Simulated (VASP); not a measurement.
Set up this calculation in VASP 6.6.1, as the native input.

| Item | Value |
| --- | --- |
| Task | single point |
| Functional | PBE |
| Dispersion | D3(BJ) |
| Potentials or basis | VASP PAW PBE potentials, release 64 (Au) |
| Cutoff | 400 eV |
| k mesh | 15 × 15 × 1 |
| Occupations | methfessel-paxton, width 0.1 eV |
| Spin | no spin polarisation |
| Dipole correction | yes |
| Further INCAR settings | ALGO = Normal; EDIFF = 1e-06; NBANDS = 24; NELMDL = -8 |

The structure of Au lies in POSCAR:

```
Au
1.0
    2.8939869314      0.0000000000      0.0000000000
   -1.4469934657      2.5062662008      0.0000000000
    0.0000000000      0.0000000000     36.6380180325
Au
3
Direct
    0.0000000000      0.0000000000      0.3002345812
    0.6666666667      0.3333333333      0.3660235305
    0.3333333333      0.6666666667      0.4313350051
```

The input as run:

INCAR

```
SYSTEM = Au
PREC = Accurate ; ENCUT = 400
EDIFF = 1E-6 ; ISMEAR = 1
SIGMA = 0.1 ; LREAL = .False.
LASPH = .True. ; NELM = 120
ALGO = Normal ; ISIF = 2
LWAVE = .False. ; LCHARG = .False.
LDIPOL = .True. ; IDIPOL = 3
DIPOL = 0.5 0.5 0.366 ; GGA = PE
IVDW = 12 ; NBANDS = 24
GGA_COMPAT = .False. ; NELMDL = -8
```

KPOINTS

```
regular mesh
0
Gamma
  15 15 1
  0 0 0
```

Potentials or basis: VASP PAW PBE potentials, release 64 (Au).

Launch:

```sh
$ cat potpaw_PBE.64/Au/POTCAR > POTCAR
$ mpirun -np 1 vasp_std > vasp.out
```

It gave:

The largest force is 0.063 eV/Å, the band gap on the k mesh is zero (an odd number of electrons rules out a gap without spin polarisation) and the dispersion energy per atom is -0.446 eV.

Caveat: spin-orbit coupling is left out, which moves the levels of the heavy elements.

Run time: 4.9 min on 1 thread of Intel(R) Xeon(R) Processor (Emerald Rapids), on a shared host, peak memory 0.33 GiB.
